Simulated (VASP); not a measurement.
# WS2 (P6_3/mmc) in VASP: notebook, part 2 of 4

VASP 6.6.1. The steps go on from the part before.

### 4 Relaxation of cell and atoms, PBE (18.79 Å³/atom)

This run uses another cell than the first one, of 18.79 Å³/atom.

Input file POSCAR:

```
WS2
1.0
    3.2114871963      0.0000000000      0.0000000000
   -1.6057435981      2.7812294959      0.0000000000
    0.0000000000      0.0000000000     12.6237704256
W S
2 4
Direct
    0.6666666667      0.3333333333      0.7500000000
    0.3333333333      0.6666666667      0.2500000000
    0.6666666667      0.3333333333      0.3750000000
    0.3333333333      0.6666666667      0.8750000000
    0.6666666667      0.3333333333      0.1250000000
    0.3333333333      0.6666666667      0.6250000000
```

Input file INCAR.step1:

```
SYSTEM = WS2
ALGO = Normal
EDIFF = 1E-7
EDIFFG = -0.005
EFERMI = MIDGAP
ENCUT = 690
GGA = PE
GGA_COMPAT = .FALSE.
IBRION = 2
ISIF = 3
ISMEAR = 0
KPAR = 2
LASPH = .TRUE.
LCHARG = .FALSE.
LREAL = .FALSE.
LWAVE = .FALSE.
NELM = 120
NELMIN = 4
NSW = 80
POTIM = 0.5
PREC = Accurate
SIGMA = 0.03
```

Input file INCAR.step4:

```
SYSTEM = WS2
ALGO = Normal
EDIFF = 1E-7
EFERMI = MIDGAP
ENCUT = 690
GGA = PE
GGA_COMPAT = .FALSE.
ISIF = 2
ISMEAR = 0
KPAR = 2
LASPH = .TRUE.
LCHARG = .FALSE.
LREAL = .FALSE.
LWAVE = .FALSE.
NELM = 120
PREC = Accurate
SIGMA = 0.03
```

Input file KPOINTS:

```
Automatic mesh
0
Gamma
  10 10 3
  0 0 0
```

Potentials or basis: VASP PAW PBE potentials, release 64 (W_sv, S).

Command:

```sh
$ cat potpaw_PBE.64/W_sv/POTCAR potpaw_PBE.64/S/POTCAR > POTCAR
$ cp INCAR.step1 INCAR
$ cp POSCAR.step1 POSCAR
$ mpirun -np 2 vasp_std > vasp.out
$ cp CONTCAR POSCAR
$ mpirun -np 2 vasp_std > vasp.out
$ cp CONTCAR POSCAR
$ mpirun -np 2 vasp_std > vasp.out
$ cp CONTCAR POSCAR
$ cp INCAR.step4 INCAR
$ mpirun -np 2 vasp_std > vasp.out
```

OUTCAR:

```text
SYSTEM = WS2
   EDIFF = 1E-7
   EFERMI = MIDGAP
   ENCUT = 690
   GGA = PE
   ISIF = 2
   ISMEAR = 0
   LASPH = .TRUE.
   LREAL = .FALSE.
   NELM = 120
   PREC = Accurate

 ion  position               nearest neighbor table
   1  0.667  0.333  0.750-   4 2.42   6 2.42   4 2.42   6 2.42   4 2.42   6 2.42
   2  0.333  0.667  0.250-   3 2.42   5 2.42   3 2.42   5 2.42   3 2.42   5 2.42
   3  0.667  0.333  0.359-   2 2.42   2 2.42   2 2.42
   4  0.333  0.667  0.859-   1 2.42   1 2.42   1 2.42
   5  0.667  0.333  0.141-   2 2.42   2 2.42   2 2.42
   6  0.333  0.667  0.641-   1 2.42   1 2.42   1 2.42

  LATTYP: Found a hexagonal cell.
 ALAT       =     3.1879675583
 C/A-ratio  =     4.5368011520

  Lattice vectors:

 A1 = (   3.1879675583,  -0.0000000000,   0.0000000000)
 A2 = (  -1.5939837791,   2.7608608919,   0.0000000000)
 A3 = (   0.0000000000,   0.0000000000,  14.4631748912)

Analysis of symmetry for initial positions (statically):
=====================================================================
[... 192 lines left out ...]
 cond. band min:       6.7260907734   @ k =   0.2000   0.1000   0.0000
 fundamental gap:      1.7132882635
 Fermi energy:         5.8694466416

 k-point     1 :       0.0000    0.0000    0.0000
  band No.  band energies     occupation
      1     -69.2474      2.00000
      2     -69.2474      2.00000
      3     -33.4751      2.00000
      4     -33.4751      2.00000
      5     -33.3315      2.00000
      6     -33.3315      2.00000
[... 805 lines left out ...]
     30       8.0627      0.00000
     31       8.8322      0.00000

 [... further k-points ...]

------------------------ aborting loop because EDIFF is reached ----------------------------------------

  FORCE on cell =-STRESS in cart. coord.  units (eV):
  Direction    XX          YY          ZZ          XY          YZ          ZX
  --------------------------------------------------------------------------------------
  -------------------------------------------------------------------------------------
  Total       -0.0047092     -0.0047092      0.0096934     -0.0000000      0.0000000      0.0000000
  in kB       -0.0592703     -0.0592703      0.1220008     -0.0000000      0.0000000      0.0000000
  external PRESSURE =       0.0011534 kB  Pullay stress =       0.0000000 kB

 VOLUME and BASIS-vectors are now :
 -----------------------------------------------------------------------------
  energy-cutoff  :      690.00
  volume of cell :      127.30
      direct lattice vectors                 reciprocal lattice vectors
     3.187967558 -0.000000000  0.000000000     0.313679478  0.181102931  0.000000000
    -1.593983779  2.760860892  0.000000000     0.000000000  0.362205862  0.000000000
     0.000000000  0.000000000 14.463174891     0.000000000  0.000000000  0.069141112

 POSITION                                       TOTAL-FORCE (eV/Angst)
 -----------------------------------------------------------------------------------
      1.59398      0.92029     10.84738         0.000000     -0.000000      0.000000
     -0.00000      1.84057      3.61579        -0.000000      0.000000      0.000000
      1.59398      0.92029      5.18702         0.000000     -0.000000     -0.004799
     -0.00000      1.84057     12.41861        -0.000000      0.000000     -0.004799
      1.59398      0.92029      2.04457         0.000000     -0.000000      0.004799
     -0.00000      1.84057      9.27616        -0.000000      0.000000      0.004799
 -----------------------------------------------------------------------------------
    total drift:                                0.000000     -0.000000      0.000000

  FREE ENERGIE OF THE ION-ELECTRON SYSTEM (eV)
  ---------------------------------------------------
  free  energy   TOTEN  =       -47.3656271341 eV

  energy  without entropy=      -47.3656271341  energy(sigma->0) =      -47.36562713
```

OUTCAR.step1:

```text
SYSTEM = WS2
   EDIFF = 1E-7
   EDIFFG = -0.005
   EFERMI = MIDGAP
   ENCUT = 690
   GGA = PE
   IBRION = 2
   ISIF = 3
   ISMEAR = 0
   LASPH = .TRUE.
   LREAL = .FALSE.
   NELM = 120
   NELMIN = 4
[... 1254 lines left out ...]
 cond. band min:       6.7287647265   @ k =   0.2000   0.1000   0.0000
 fundamental gap:      1.7131951518
 Fermi energy:         5.8721671505

 k-point     1 :       0.0000    0.0000    0.0000
  band No.  band energies     occupation
      1     -69.2448      2.00000
      2     -69.2448      2.00000
      3     -33.4726      2.00000
      4     -33.4726      2.00000
      5     -33.3290      2.00000
      6     -33.3290      2.00000
[... 840 lines left out ...]
  FREE ENERGIE OF THE ION-ELECTRON SYSTEM (eV)
  ---------------------------------------------------
  free  energy   TOTEN  =       -47.3641391749 eV

  energy  without entropy=      -47.3641391749  energy(sigma->0) =      -47.36413917

 reached required accuracy - stopping structural energy minimisation
```

OUTCAR.step2:

```text
SYSTEM = WS2
   EDIFF = 1E-7
   EDIFFG = -0.005
   EFERMI = MIDGAP
   ENCUT = 690
   GGA = PE
   IBRION = 2
   ISIF = 3
   ISMEAR = 0
[... 1138 lines left out ...]
  -------------------------------------------------------------------------------------
  Total       -0.0039439     -0.0039439      0.0096260     -0.0000000      0.0000000     -0.0000000
  in kB       -0.0496378     -0.0496378      0.1211527     -0.0000000      0.0000000     -0.0000000
  external PRESSURE =       0.0072924 kB  Pullay stress =       0.0000000 kB
[... 21 lines left out ...]
  FREE ENERGIE OF THE ION-ELECTRON SYSTEM (eV)
  ---------------------------------------------------
  free  energy   TOTEN  =       -47.3656256334 eV

  energy  without entropy=      -47.3656256334  energy(sigma->0) =      -47.36562563

 reached required accuracy - stopping structural energy minimisation
```

Run time: 24 min. Hardware: 2 MPI ranks of Intel Xeon 6975P-C (Granite Rapids), shared host; peak memory 0.38 GiB.

Results:

| Property | Result |
| --- | --- |
| Free energy | -47.3656 eV |
| Relaxed volume | 21.22 Å³/atom |
| Relaxed cell | a = 3.188 Å, b = 3.188 Å, c = 14.463 Å, α = 90.00°, β = 90.00°, γ = 120.00° |
| Space group after relaxing (to 0.1 Å) | P6_3/mmc (No. 194) |
| Energy gained by relaxing | 13.8 meV/atom |
| Ionic steps | 32 |
| Pressure after relaxing | 0.0 GPa |
| Largest force after relaxing | 0.005 eV/Å |
| Band gap on the k mesh | 1.71 eV (least direct gap 2.14 eV) |

Forces on the atoms (eV/Å):
```
W    0.000  0.000  0.000
W    0.000  0.000  0.000
S    0.000  0.000 -0.005
S    0.000  0.000 -0.005
S    0.000  0.000  0.005
S    0.000  0.000  0.005
```

The path:
```
step  energy change (eV)  largest force (eV/Å)  pressure (GPa)  volume (Å³)
   1              0.0000                0.3681           -2.25       112.75
   2             -0.0166                0.0537            0.36       111.22
   3             -0.0260                0.1994            0.42       111.63
   4             -0.0443                0.1382            0.30       113.57
   5             -0.0703                0.2241            0.62       122.39
   6             -0.0769                0.0080           -0.64       125.00
   7             -0.0806                0.0155            0.03       125.04
   8             -0.0807                0.0096            0.04       125.05
   9             -0.0807                0.0064            0.11       125.10
  10             -0.0808                0.0092            0.08       125.25
  11             -0.0808                0.0033           -0.01       125.51
  12             -0.0809                0.0135           -0.06       125.62
  13             -0.0809                0.0188            0.06       125.67
  14             -0.0809                0.0070            0.04       125.65
  15             -0.0809                0.0055            0.11       125.66
  16             -0.0810                0.0011            0.07       125.69
  17             -0.0810                0.0058           -0.03       126.05
  18             -0.0810                0.0018           -0.02       125.98
  19             -0.0811                0.0172           -0.10       126.14
  20             -0.0811                0.0181           -0.05       126.25
  21             -0.0812                0.0113            0.04       126.45
  22             -0.0813                0.0084            0.11       126.65
  23             -0.0813                0.0047           -0.10       127.41
  24             -0.0814                0.0019           -0.02       127.09
  25             -0.0814                0.0112           -0.06       127.21
  26             -0.0814                0.0099            0.00       127.24
  27             -0.0814                0.0003            0.04       127.24
  28             -0.0814                0.0002            0.02       127.27
  29             -0.0829                0.0001            0.03       127.27
  30             -0.0829                0.0125           -0.05       127.34
  31             -0.0829                0.0049            0.00       127.30
  32             -0.0829                0.0048            0.00       127.30
```

Final structure:
```
CELL_PARAMETERS angstrom
3.18797 0.00000 0.00000
-1.59398 2.76086 0.00000
0.00000 0.00000 14.46317
ATOMIC_POSITIONS crystal
W 0.66667 0.33333 0.75000
W 0.33333 0.66667 0.25000
S 0.66667 0.33333 0.35864
S 0.33333 0.66667 0.85864
S 0.66667 0.33333 0.14136
S 0.33333 0.66667 0.64136
```

Levels at points of the mesh, in eV from the valence-band top:
| k point | band 23 | band 24 | band 25 | band 26 | band 27 | band 28 | band 29 | band 30 |
| --- | --- | --- | --- | --- | --- | --- | --- | --- |
| (0.00, 0.00, 0.00) | -1.83 | -1.83 | -0.49 | 0.00 | 2.65 | 2.65 | 2.66 | 2.68 |
| (0.50, 0.00, 0.00) | -1.51 | -1.49 | -1.16 | -1.13 | 2.61 | 2.62 | 3.02 | 3.10 |

Caveat: spin-orbit coupling is left out, which moves the levels of the heavy elements; this functional lacks dispersion, which binds layers or chains, so the pressure and a relaxed spacing across them are unreliable.

(Continued in part 3 of 4.)
